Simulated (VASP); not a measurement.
A run of VASP 6.6.1 is set up as follows.

File INCAR:

```
PREC = Accurate ; ENCUT = 600
EDIFF = 1E-6 ; ISMEAR = 0
SIGMA = 0.02 ; LREAL = False
LASPH = True ; NELM = 120
ALGO = Normal ; ISIF = 2
LWAVE = False ; LCHARG = False
GGA = PE ; NBANDS = 60
GGA_COMPAT = False
```

Contents of KPOINTS:

```
regular mesh
0
Gamma
  6 6 6
```

The input POSCAR:

```
TiO2
1.0
    5.3725687869      0.0000000000      0.0000000000
    0.0000000000      5.3725608194      0.0000000000
   -2.6358385492      0.0000000000      4.8495695209
Ti O
4 8
Direct
    0.5000000000      0.3734158951      0.2500000000
    0.5000000000      0.6265841049      0.7500000000
    0.0000000000      0.8734158951      0.2500000000
    0.0000000000      0.1265841049      0.7500000000
    0.2072833941      0.8771204097      0.6629096698
    0.7927166059      0.1228795903      0.3370903302
    0.7927166059      0.8771204097      0.8370903302
    0.2072833941      0.1228795903      0.1629096698
    0.7072833941      0.3771204097      0.6629096698
    0.2927166059      0.6228795903      0.3370903302
    0.2927166059      0.3771204097      0.8370903302
    0.7072833941      0.6228795903      0.1629096698
```

Potentials or basis: VASP PAW PBE potentials, release 64 (Ti_sv, O).

The run is started by

```console
$ cat potpaw_PBE.64/Ti_sv/POTCAR potpaw_PBE.64/O/POTCAR > POTCAR
$ mpirun -np 1 vasp_std > vasp.out
```

**Question.** Predict the largest force.

**Answer.** 0.017 eV/Å.

**Question.** What does it give for the pressure?

**Answer.** 0.5 GPa.

Stress tensor (GPa, compression positive):
```
 0.43  0.00 -0.51
 0.00  0.44  0.00
-0.51  0.00  0.53
```

Timing: the PBE single point behind this (12 atoms in its input) needed 16 min of wall time on one MPI rank of Intel Xeon 8259CL. The host was shared with other jobs, which can slow a run.
